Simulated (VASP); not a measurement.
Wanted: the native input for a VASP 6.6.1 run.

| Item | Value |
| --- | --- |
| Task | single point |
| Functional | PBE |
| Potentials or basis | VASP PAW PBE potentials, release 64 (In_d, As) |
| Cutoff | 400 eV |
| k mesh | 12 × 12 × 12 |
| Occupations | gaussian, width 0.1 eV |
| Spin | no spin polarisation |
| Dipole correction | no |
| k mesh for the DOS | 18 × 18 × 18 |
| Occupations for the DOS | tetrahedron |
| Further INCAR settings | ALGO = Normal; EDIFF = 1e-06; NBANDS = 16 |

InAs:

```
In As
1.0
     0.00000    3.09329    3.09329
     3.09329    0.00000    3.09329
     3.09329    3.09329    0.00000
In As
1 1
Direct
  0.00000 0.00000 0.00000
  0.25000 0.25000 0.25000
```

These files were run (other wordings do the same):

POSCAR

```
InAs
1.0
    0.0000000000      3.0932871637      3.0932871637
    3.0932871637      0.0000000000      3.0932871637
    3.0932871637      3.0932871637      0.0000000000
In As
1 1
Direct
    0.0000000000      0.0000000000      0.0000000000
    0.2500000000      0.2500000000      0.2500000000
```

INCAR.step1

```
SYSTEM = InAs
PREC = Accurate ; ENCUT = 400
EDIFF = 1E-6 ; ISMEAR = 0
SIGMA = 0.1 ; LREAL = .FALSE.
LASPH = .TRUE. ; NELM = 120
ALGO = Normal ; ISIF = 2
LWAVE = .FALSE. ; LCHARG = .TRUE.
GGA = PE ; NBANDS = 16
GGA_COMPAT = .FALSE. ; NEDOS = 2001
LORBIT = 11
```

KPOINTS.step1

```
regular mesh
0
G
  12 12 12
  0 0 0
```

INCAR.step2

```
SYSTEM = InAs
PREC = Accurate ; ENCUT = 400
EDIFF = 1E-6 ; ISMEAR = -5
SIGMA = 0.1 ; LREAL = .FALSE.
LASPH = .TRUE. ; NELM = 120
ALGO = Normal ; ISIF = 2
LWAVE = .FALSE. ; LCHARG = .FALSE.
GGA = PE ; LORBIT = 11
NBANDS = 16 ; NEDOS = 1001
ICHARG = 11 ; GGA_COMPAT = .FALSE.
```

KPOINTS.step2

```
regular mesh
0
G
  18 18 18
  0 0 0
```

Potentials or basis: VASP PAW PBE potentials, release 64 (In_d, As).

The run is started by

```sh
$ cat potpaw_PBE.64/In_d/POTCAR potpaw_PBE.64/As/POTCAR > POTCAR
$ cp INCAR.step1 INCAR
$ cp KPOINTS.step1 KPOINTS
$ mpirun -np 1 vasp_std > vasp.out
$ cp INCAR.step2 INCAR
$ cp KPOINTS.step2 KPOINTS
$ mpirun -np 1 vasp_std > vasp.out
```

Results of the run:

| Property | Result |
| --- | --- |
| Valence electrons inside the program's atomic spheres | In 11.40; As 2.77 |

It took 2.9 min on 1 thread of Intel(R) Xeon(R) Processor (Emerald Rapids) (shared host), peak memory 0.25 GiB.
